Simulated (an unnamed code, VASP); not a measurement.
**One calculation of ScAl3, two programs**

Contents of INCAR:

```
  PREC = Accurate
  ENCUT = 520
  EDIFF = 1E-6
  ISMEAR = 0
  SIGMA = 0.1
  LREAL = False
  LASPH = True
  NELM = 100
  ALGO = Fast
  ISIF = 2
  LWAVE = False
  LCHARG = False
  GGA = PE
  NBANDS = 18
```

The input KPOINTS:

```
regular mesh
0
Gamma
  10 10 10
```

The input POSCAR:

```
ScAl3
1.0
    4.1858477155      0.0000000000      0.0000000000
    0.0000000000      4.1858477155      0.0000000000
    0.0000000000      0.0000000000      4.1858477155
Sc Al
1 3
Direct
    0.0000000000      0.0000000000      0.0000000000
    0.5000000000      0.0000000000      0.5000000000
    0.0000000000      0.5000000000      0.5000000000
    0.5000000000      0.5000000000      0.0000000000
```

Input for the unnamed code:

```yaml
crystal:
  lattice:
    - [4.1858477155, 0.0, 0.0]
    - [0.0, 4.1858477155, 0.0]
    - [0.0, 0.0, 4.1858477155]
  atoms:
    - { symbol: Sc, position: [0.0, 0.0, 0.0] }
    - { symbol: Al, position: [0.5, 0.0, 0.5] }
    - { symbol: Al, position: [0.0, 0.5, 0.5] }
    - { symbol: Al, position: [0.5, 0.5, 0.0] }
basis:
  ecutwfc: 420
kpoints:
  mp_grid: { grid: [10, 10, 10] }
hamiltonian:
  xc: pbe
scf:
  occupations: { method: gaussian, width: 0.1 }
output:
  forces: true
  stress: true
  eigenvalues: true
```

Alike in both runs: task single point; functional PBE; k mesh 10 × 10 × 10; occupations gaussian, width 0.1 eV; no spin polarisation.

|  | VASP | unnamed code |
| --- | --- | --- |
| version | VASP 6.6.1 | unnamed code |
| potentials or method | VASP PAW PBE potentials, release 64 (Sc_sv, Al) | scalar-relativistic, plane waves, PAW |
| plane-wave cutoff (eV) | 520 | 420 |
| valence electrons in the cell | 20 | 20 |

|  | VASP | unnamed code | unnamed code less VASP |
| --- | --- | --- | --- |
| gap on the k mesh at the Fermi level (eV) | none | none | - |
| pressure (GPa) | -4.5 | -4.4 | +0.01 |

A gap of «none» marks a metal or a gap that the smearing closes. The functional is the same, so the differences come from potentials, cutoffs and numerics.

How long it took:

|  | unnamed code | VASP |
| --- | --- | --- |
| wall time | 4.2 s | not given |
| run on | 1 thread | 1 core |
| processor | AMD EPYC 7R43 (Zen 3) | Intel Xeon Platinum 8259CL (Skylake/Cascade Lake) |
| launch command | `dft run input.yaml --threads 1 --pin off --max-ram 2560MiB --backend cpu --events-out ev --progress --plain --runs-dir out` | `mpirun -np 1 vasp_std > vasp.out` |

Each run was timed once on a host shared with other jobs, which can slow it. A run may also have computed things that aren't shown. The unnamed code was a development build. These times show the scale of the cost.
